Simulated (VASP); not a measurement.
Set up this calculation in VASP 6.6.1, as the native input.

```yaml
Task: single point
Functional: PBEsol
Potentials_or_basis: VASP PAW PBE potentials, release 64 (Bi_d, Te)
Cutoff: 500 eV
k_mesh: 10 × 10 × 10
Occupations: gaussian, width 0.05 eV
Spin: no spin polarisation
Dipole_correction: no
Further_INCAR_settings: ALGO = Normal; EDIFF = 1e-06; NBANDS = 18
```

The structure of BiTe lies in POSCAR:

```
BiTe
1.0
    0.0000000000      3.2349999084      3.2349999084
    3.2349999084      0.0000000000      3.2349999084
    3.2349999084      3.2349999084      0.0000000000
Bi Te
1 1
Direct
    0.5000000000      0.5000000000      0.5000000000
    0.0000000000      0.0000000000      0.0000000000
```

The input as run:

INCAR

```
ALGO = Normal
EDIFF = 1E-6
ENCUT = 500
GGA = PS
GGA_COMPAT = F
ISIF = 2
ISMEAR = 0
LASPH = T
LCHARG = T
LELF = T
LREAL = F
LVHAR = T
LWAVE = F
NBANDS = 18
NELM = 120
PREC = Accurate
SIGMA = 0.05
```

KPOINTS

```
k-points
0
Gamma
  10 10 10
```

Potentials or basis: VASP PAW PBE potentials, release 64 (Bi_d, Te).

The run is started by

```sh
$ cat potpaw_PBE.64/Bi_d/POTCAR potpaw_PBE.64/Te/POTCAR > POTCAR
$ mpirun -np 1 vasp_std > vasp.out
```

It gave:

```json
{
  "Pressure": "-1.7 GPa",
  "Band gap on the k mesh": "zero (an odd number of electrons rules out a gap without spin polarisation)"
}
```

Caveat: the PAW data sets were made with another functional, which shifts forces and pressure a little; spin-orbit coupling is left out, which moves the levels of the heavy elements; an odd number of electrons without spin polarisation forces a metal; a magnetic or distorted state may lie lower.

It took 65 s on 1 thread of Intel Xeon 8481C (shared host), peak memory 0.23 GiB.
